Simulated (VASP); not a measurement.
# SiO2 (C2/m) in VASP: notebook

The runs below take SiO2 through single point, with PBE.

Program: VASP 6.6.1. These are calculated values, not measurements. Logs are shortened: lines on timing, memory, paths and dates and some standing lists are left out, and cuts for length are marked.

### Step 1. The cell of the first run

The structure is monoclinic, space group C2/m (No. 12). The conventional cell has a = 5.811 Å, b = 6.006 Å, c = 2.666 Å, α = 90.00°, β = 92.72°, γ = 90.00°. Si (site symmetry 2/m) has 6 O at 1.77 to 1.78 Å within 2.4 Å. Within 2.3 Å of Si (site symmetry 2/m) lie 6 O at 1.70 to 1.84 Å. Within 2.3 Å of O (site symmetry m) lie 3 Si at 1.70 to 1.79 Å and 1 O at 2.26 Å. O (site symmetry 2) has 3 Si at 1.77 to 1.84 Å and 11 O at 2.33 to 2.67 Å within 2.7 Å.

### Step 2. Single point, PBE

The input, INCAR:

```
PREC = Accurate
ENCUT = 520
EDIFF = 1E-6
ISMEAR = 0
SIGMA = 0.02
LREAL = False
LASPH = True
NELM = 100
ALGO = Normal
ISIF = 2
LWAVE = False
LCHARG = False
GGA = PE
NBANDS = 25
```

The input, KPOINTS:

```
Automatic mesh
0
Gamma
  6 6 8
```

The input, POSCAR:

```
SiO2
1.0
    4.1773000000     -0.0696216667     -0.0696216667
   -0.0696216667      4.1773000000     -0.0696216667
   -0.0444200000     -0.0444200000      2.6652000000
Si O
2 4
Direct
    0.0000000000      0.0000000000      0.0000000000
    0.5000000000      0.5000000000      0.5000000000
    0.3059000000      0.3059000000      0.0000000000
    0.1941000000      0.8059000000      0.5000000000
    0.6941000000      0.6941000000      0.0000000000
    0.8059000000      0.1941000000      0.5000000000
```

Potentials or basis: VASP PAW PBE potentials, release 64 (Si, O).

Launch:

```bash
$ cat potpaw_PBE.64/Si/POTCAR potpaw_PBE.64/O/POTCAR > POTCAR
$ mpirun -np 1 vasp_std > vasp.out
```

OUTCAR:

```text
PREC = Accurate
   ENCUT = 520
   EDIFF = 1E-6
   ISMEAR = 0
   LREAL = False
   LASPH = True
   NELM = 100
   ISIF = 2
   GGA = PE

 ion  position               nearest neighbor table
   1  0.000  0.000  0.000-   4 1.77   6 1.77   4 1.77   6 1.77   5 1.78   3 1.78   2 3.14   2 3.14

   2  0.500  0.500  0.500-   5 1.70   3 1.70   3 1.79   5 1.79   4 1.84   6 1.84   1 3.14   1 3.14

   3  0.306  0.306  0.000-   2 1.70   1 1.78   2 1.79
   4  0.194  0.806  0.500-   1 1.77   1 1.77   2 1.84
   5  0.694  0.694  0.000-   2 1.70   1 1.78   2 1.79
   6  0.806  0.194  0.500-   1 1.77   1 1.77   2 1.84

  LATTYP: Found a base centered monoclinic cell.
 ALAT       =     7.6974171405
 B/A-ratio  =     0.7802687719
 C/A-ratio  =     0.3463421797
 COS(beta)  =    -0.6568165795

  Lattice vectors:

 A1 = (  -4.1328800000,   0.1140416667,  -2.5955783333)
 A2 = (   0.1140416667,  -4.1328800000,  -2.5955783333)
 A3 = (  -0.0444200000,  -0.0444200000,   2.6652000000)

Analysis of symmetry for initial positions (statically):
=====================================================================
 Subroutine PRICEL returns:
 Original cell was already a primitive cell.

 Routine SETGRP: Setting up the symmetry group for a
 base centered monoclinic supercell.

 Subroutine GETGRP returns: Found  4 space group operations
 (whereof  4 operations were pure point group operations)
 out of a pool of  4 trial point group operations.

The static configuration has the point symmetry C_2h.

Analysis of symmetry for dynamics (positions and initial velocities):
=====================================================================
 Subroutine PRICEL returns:
 Original cell was already a primitive cell.

 Routine SETGRP: Setting up the symmetry group for a
 base centered monoclinic supercell.

 Subroutine GETGRP returns: Found  4 space group operations
 (whereof  4 operations were pure point group operations)
 out of a pool of  4 trial point group operations.

The dynamic configuration has the point symmetry C_2h.

 Subroutine INISYM returns: Found  4 space group operations
 (whereof  4 operations are pure point group operations),
 and found     1 'primitive' translations

----------------------------------------------------------------------------------------

                                     Primitive cell

  volume of cell :      46.4681

  direct lattice vectors                    reciprocal lattice vectors
     4.177300000 -0.069621667 -0.069621667     0.239524404  0.004059736  0.004059736
    -0.069621667  4.177300000 -0.069621667     0.004059736  0.239524404  0.004059736
    -0.044420000 -0.044420000  2.665200000     0.006363025  0.006363025  0.375418464

  length of vectors
     4.178460200  4.178460200  2.665940231     0.239593203  0.239593203  0.375526297

  position of ions in fractional coordinates (direct lattice)
     0.000000000  0.000000000  0.000000000
     0.500000000  0.500000000  0.500000000
     0.305900000  0.305900000  1.000000000
     0.194100000  0.805900000  0.500000000
     0.694100000  0.694100000  1.000000000
     0.805900000  0.194100000  0.500000000

  ion indices of the primitive-cell ions
   primitive index   ion index
                 1           1
                 2           2
                 3           3
                 4           4
                 5           5
                 6           6

----------------------------------------------------------------------------------------

 KPOINTS: Automatic mesh

Automatic generation of k-mesh.
 Grid dimensions read from file:
 generate k-points for:    6    6    8

 Generating k-lattice:

  Cartesian coordinates                     Fractional coordinates (reciprocal lattice)
     0.039920734  0.000676623  0.000676623     0.166666667  0.000000000 -0.000000000
     0.000676623  0.039920734  0.000676623     0.000000000  0.166666667 -0.000000000
     0.000795378  0.000795378  0.046927308    -0.000000000 -0.000000000  0.125000000

  Length of vectors
     0.039932200  0.039932200  0.046940787

  Shift w.r.t. Gamma in fractional coordinates (k-lattice)
     0.000000000  0.000000000  0.000000000

 Subroutine IBZKPT returns following result:
 ===========================================

 Found     89 irreducible k-points:

 Following reciprocal coordinates:
            Coordinates               Weight
  0.000000  0.000000  0.000000      1.000000
  0.166667 -0.000000  0.000000      4.000000
  0.333333 -0.000000 -0.000000      4.000000
  0.500000  0.000000  0.000000      2.000000
  0.166667  0.166667  0.000000      2.000000
  0.333333  0.166667 -0.000000      4.000000
[... 16 lines left out ...]
 -0.333333  0.166667  0.125000      4.000000
 -0.166667  0.166667  0.125000      4.000000
 [... further k-points ...]
   k-points           NKPTS =     89   k-points in BZ     NKDIM =     89   number of bands    NBANDS=     25
   number of dos      NEDOS =    301   number of ions     NIONS =      6
   total plane-waves  NPLWV =  20480
   dimension x,y,z NGX =    32 NGY =   32 NGZ =   20
   dimension x,y,z NGXF=    64 NGYF=   64 NGZF=   40
   ions per type =               2   4
   NGX,Y,Z   is equivalent  to a cutoff of  12.73, 12.73, 12.47 a.u.
   NGXF,Y,Z  is equivalent  to a cutoff of  25.46, 25.46, 24.94 a.u.
 SYSTEM =  unknown system
   PREC   = accura    normal or accurate (medium, high low for compatibility)
   ISTART =      0    job   : 0-new  1-cont  2-samecut
   ICHARG =      2    charge: 1-file 2-atom 10-const
   ISPIN  =      1    spin polarized calculation?
   LNONCOLLINEAR =      F non collinear calculations
   LSORBIT =      F    spin-orbit coupling
   LASPH  =      T    aspherical Exc in radial PAW
   ENCUT  =  520.0 eV  38.22 Ry    6.18 a.u.   7.77  7.77  4.96*2*pi/ulx,y,z
   NELM   =    100;   NELMIN=  2; NELMDL= -5     # of ELM steps
   EDIFF  = 0.1E-05   stopping-criterion for ELM
   LREAL  =      F    real-space projection
   EDIFFG = 0.1E-04   stopping-criterion for IOM
   NSW    =      0    number of steps for IOM
   IBRION =     -1    ionic relax: 0-MD 1-quasi-New 2-CG
   NFREE  =      0    steps in history (QN), initial steepest desc. (CG)
   ISIF   =      2    stress and relaxation
   ISYM   =      2    0-nonsym 1-usesym 2-fastsym
   POTIM  = 0.5000    time-step for ionic-motion
   TEBEG  =    0.0;   TEEND  =   0.0 temperature during run
   PSTRESS=    0.0 pullay stress
   NELECT =      32.0000    total number of electrons
   NUPDOWN=      -1.0000    fix difference up-down
   EMIN   =  10.00;   EMAX   =-10.00  energy-range for DOS
   EFERMI =   0.00;   METHOD = LEGACY
   ISMEAR =     0;   SIGMA  =   0.02  broadening in eV -4-tet -1-fermi 0-gaus
   EFERMI_NEDOS =   21; number of points for ismear=-14 and -15
   IALGO  =     38    algorithm
   IMIX   =      4    mixing-type and parameters
     AMIX     =   0.40;   BMIX     =  1.00
     AMIX_MAG =   1.60;   BMIX_MAG =  1.00
  volume/ion in A,a.u.               =       7.74        52.26
  Fermi-wavevector in a.u.,A,eV,Ry     =   1.445683  2.731945 28.436176  2.090000
  Thomas-Fermi vector in A             =   2.563837
   LORBIT       =      0    0 simple, 1 ext, 2 COOP (PROOUT), +10 PAW based schemes
   GGA     = PE    functional components
   LHFCALC =     F    Hartree Fock is set to
   AEXX    =    0.0000 exact exchange contribution
   IVDW    =     0    specifies the selected vdW correction
   LEPSILON=     F    determine dielectric tensor
   LRPA    =     F    only Hartree local field effects (RPA)
 non-spin polarized calculation
 Gauss-broadening in eV      SIGMA  =   0.02
  energy-cutoff  :      520.00
  volume of cell :       46.47
 maximum number of plane-waves:      1268
   NGX = 15   NGY = 15   NGZ =  9

 number of electron      31.9999977 magnetization

 Free energy of the ion-electron system (eV)
  ---------------------------------------------------
  ext. energy  EPLUGINS =         0.00000000
  ---------------------------------------------------
  free energy    TOTEN  =       -46.10998383 eV

  energy without entropy =      -46.10998383  energy(sigma->0) =      -46.10998383

 E-fermi :   8.4067     XC(G=0): -12.2816

 val. band max:        8.2871018537   @ k =   0.0000   0.0000   0.0000
 cond. band min:      13.8263891886   @ k =   0.0000   0.0000   0.0000
 fundamental gap:      5.5392873349
 Fermi energy:         8.4066947398

 k-point     1 :       0.0000    0.0000    0.0000
  band No.  band energies     occupation
      1     -14.3597      2.00000
      2     -10.9359      2.00000
      3     -10.4470      2.00000
      4     -10.4294      2.00000
      5      -2.6405      2.00000
      6       1.7137      2.00000
[... 17 lines left out ...]
     24      22.9092      0.00000
     25      24.0889      0.00000

 k-point     2 :       0.1667   -0.0000    0.0000
  band No.  band energies     occupation
      1     -14.2153      2.00000
      2     -11.4112      2.00000
      3     -10.5735      2.00000
      4     -10.0619      2.00000
      5      -2.4445      2.00000
      6       1.0614      2.00000
[... 17 lines left out ...]
     24      22.2131      0.00000
     25      23.8400      0.00000

 k-point     3 :       0.3333   -0.0000   -0.0000
  band No.  band energies     occupation
      1     -13.7956      2.00000
      2     -12.2676      2.00000
      3     -10.3990      2.00000
      4      -9.9785      2.00000
      5      -1.9064      2.00000
      6      -0.0521      2.00000
[... 17 lines left out ...]
     24      22.2069      0.00000
     25      23.0719      0.00000

 k-point     4 :       0.5000    0.0000    0.0000
  band No.  band energies     occupation
      1     -13.2523      2.00000
      2     -12.9790      2.00000
      3     -10.2051      2.00000
      4     -10.0935      2.00000
      5      -1.2143      2.00000
      6      -0.9548      2.00000
[... 17 lines left out ...]
     24      22.0721      0.00000
     25      23.0391      0.00000

 k-point     5 :       0.1667    0.1667    0.0000
  band No.  band energies     occupation
      1     -14.0522      2.00000
      2     -11.7472      2.00000
      3     -10.5561      2.00000
      4     -10.0156      2.00000
      5      -2.2078      2.00000
      6       0.9632      2.00000
[... 17 lines left out ...]
     24      21.4759      0.00000
     25      23.7925      0.00000

 k-point     6 :       0.3333    0.1667   -0.0000
  band No.  band energies     occupation
      1     -13.6222      2.00000
      2     -12.3604      2.00000
      3     -10.5273      2.00000
      4     -10.0928      2.00000
      5      -1.6071      2.00000
      6       0.1391      2.00000
[... 17 lines left out ...]
     24      21.9347      0.00000
     25      22.9470      0.00000
[... 393 lines left out ...]
 k-point    21 :       0.3333    0.1667    0.1250
  band No.  band energies     occupation
      1     -13.3936      2.00000
      2     -12.2372      2.00000
      3     -10.4262      2.00000
      4     -10.1023      2.00000
      5      -1.4037      2.00000
      6       0.1320      2.00000
[... 17 lines left out ...]
     24      22.1113      0.00000
     25      22.7618      0.00000

 k-point    22 :       0.5000    0.1667    0.1250
  band No.  band energies     occupation
      1     -13.0172      2.00000
      2     -12.6387      2.00000
      3     -10.3983      2.00000
      4     -10.2020      2.00000
      5      -0.8357      2.00000
      6      -0.4649      2.00000
[... 17 lines left out ...]
     24      21.4243      0.00000
     25      22.7628      0.00000

 k-point    23 :      -0.3333    0.1667    0.1250
  band No.  band energies     occupation
      1     -13.5370      2.00000
      2     -11.8989      2.00000
      3     -10.7323      2.00000
      4      -9.9771      2.00000
      5      -1.5398      2.00000
      6       0.2871      2.00000
[... 17 lines left out ...]
     24      21.7383      0.00000
     25      22.8294      0.00000

 k-point    24 :      -0.1667    0.1667    0.1250
  band No.  band energies     occupation
      1     -13.8960      2.00000
      2     -11.2238      2.00000
      3     -10.9048      2.00000
      4      -9.9064      2.00000
      5      -2.1227      2.00000
      6       0.8375      2.00000
[... 17 lines left out ...]
     24      21.9310      0.00000
     25      22.8501      0.00000

 [... further k-points ...]

------------------------ aborting loop because EDIFF is reached ----------------------------------------

  FORCE on cell =-STRESS in cart. coord.  units (eV):
  Direction    XX          YY          ZZ          XY          YZ          ZX
  --------------------------------------------------------------------------------------
  -------------------------------------------------------------------------------------
  Total        3.4774990      3.4774990      4.0593033      3.2404454      2.6211711      2.6211711
  in kB      119.9009296    119.9009296    139.9610001    111.7275398     90.3755387     90.3755406
  external PRESSURE =     126.5876198 kB  Pullay stress =       0.0000000 kB

 VOLUME and BASIS-vectors are now :
 -----------------------------------------------------------------------------
  energy-cutoff  :      520.00
  volume of cell :       46.47
      direct lattice vectors                 reciprocal lattice vectors
     4.177300000 -0.069621667 -0.069621667     0.239524404  0.004059736  0.004059736
    -0.069621667  4.177300000 -0.069621667     0.004059736  0.239524404  0.004059736
    -0.044420000 -0.044420000  2.665200000     0.006363025  0.006363025  0.375418464

 POSITION                                       TOTAL-FORCE (eV/Angst)
 -----------------------------------------------------------------------------------
      0.00000      0.00000      0.00000         0.000000      0.000000     -0.000000
      2.03163      2.03163      1.26298         0.000000      0.000000     -0.000000
      1.25654      1.25654     -0.04259        -0.177750     -0.177750     -0.280971
      0.73250      3.33076      1.26298         0.009438     -0.009438     -0.000000
      2.85114      2.85114     -0.09665         0.177750      0.177750      0.280971
      3.33076      0.73250      1.26298        -0.009438      0.009438     -0.000000
 -----------------------------------------------------------------------------------
    total drift:                                0.000000      0.000000     -0.000000

  FREE ENERGIE OF THE ION-ELECTRON SYSTEM (eV)
  ---------------------------------------------------
  free  energy   TOTEN  =       -46.1099838328 eV

  energy  without entropy=      -46.1099838328  energy(sigma->0) =      -46.10998383
```

Run time: 36 s. Hardware: 1 thread of AMD EPYC 9R45 (Zen 5), shared host; peak memory 0.17 GiB.

What came out:

| Quantity | Value |
| --- | --- |
| Free energy | -46.1100 eV |
| Pressure | 12.7 GPa |
| Largest force | 0.377 eV/Å |
| Band gap on the k mesh | 5.54 eV |

Forces in eV/Å, atoms in the order of the input:
```
Si   0.000  0.000  0.000
Si   0.000  0.000  0.000
O   -0.178 -0.178 -0.281
O    0.009 -0.009  0.000
O    0.178  0.178  0.281
O   -0.009  0.009  0.000
```

Levels at points of the mesh, in eV from the valence-band top:
```
           k point  band 12  band 13  band 14  band 15  band 16  band 17  band 18  band 19  band 20  band 21
(0.00, 0.00, 0.00)    -2.88    -2.51    -0.96    -0.79     0.00     5.54     6.76     8.27     8.54    11.13
(0.50, 0.00, 0.00)    -3.81    -2.77    -2.59    -1.08    -1.04     7.52     7.92     8.82     9.22    10.74
(0.50, 0.50, 0.00)    -3.02    -2.72    -2.63    -2.59    -2.01     7.16     7.70     9.89    10.07    12.88
(0.00, 0.00, 0.50)    -4.55    -3.19    -3.04    -2.98    -2.35     9.07     9.12    12.17    12.22    12.75
(0.50, 0.00, 0.50)    -3.83    -2.48    -2.10    -1.98    -1.56     8.54     9.02     9.34    10.33    12.05
(0.50, 0.50, 0.50)    -4.39    -1.93    -1.80    -1.70    -1.24     6.98     7.32    10.68    11.30    11.52
```

Caveat: the cell stands under pressure. PBE gaps usually lie below the measured ones, often by a third to a half.

### Step 3. Single point, PBE

INCAR, as its differences from that of step 2:

```diff
@@ -2,3 +2,3 @@
 ENCUT = 520
-EDIFF = 1E-6
+EDIFF = 1E-7
 ISMEAR = 0
```

The input, KPOINTS:

```
regular mesh
0
Gamma
  6 6 8
```

POSCAR, as its differences from that of step 2:

```diff
@@ -2,5 +2,5 @@
 1.0
-    4.1773000000     -0.0696216667     -0.0696216667
-   -0.0696216667      4.1773000000     -0.0696216667
-   -0.0444200000     -0.0444200000      2.6652000000
+    4.1773000000      0.0696216667      0.0696216667
+    0.0696216667      4.1773000000      0.0696216667
+    0.0444200000      0.0444200000      2.6652000000
 Si O
```

Potentials or basis: VASP PAW PBE potentials, release 64 (Si, O).

Launch:

```bash
$ cat potpaw_PBE.64/Si/POTCAR potpaw_PBE.64/O/POTCAR > POTCAR
$ mpirun -np 1 vasp_std > vasp.out
```

It took 46 s on 1 thread of AMD EPYC 9R45 (Zen 5), shared host; peak memory 0.17 GiB.

It converged, with:

```
Free energy            : -46.1200 eV
Pressure               : 12.6 GPa
Largest force          : 0.217 eV/Å
Band gap on the k mesh : 5.54 eV
```

Forces on the atoms (eV/Å):
```
Si   0.000  0.000  0.000
Si   0.000  0.000  0.000
O   -0.054 -0.054  0.203
O    0.125 -0.125  0.000
O    0.054  0.054 -0.203
O   -0.125  0.125  0.000
```

Stress tensor (GPa, compression positive):
```
 11.96 -10.44  -8.34
-10.44  11.96  -8.34
 -8.34  -8.34  13.84
```

Levels at points of the mesh, in eV from the valence-band top:
```
           k point  band 14  band 15  band 16  band 17  band 18  band 19
(0.00, 0.00, 0.00)    -0.96    -0.80     0.00     5.54     6.77     8.39
(0.50, 0.00, 0.00)    -2.61    -1.07    -1.05     7.50     7.93     8.94
(0.50, 0.50, 0.00)    -2.66    -2.58    -2.02     7.13     7.73     9.94
(0.00, 0.00, 0.50)    -3.00    -2.98    -2.38     9.06     9.13    11.90
(0.50, 0.00, 0.50)    -2.11    -1.96    -1.58     8.51     9.05     9.25
(0.50, 0.50, 0.50)    -1.81    -1.51    -1.32     6.91     7.39    10.71
```

Caveat: the cell stands under pressure.
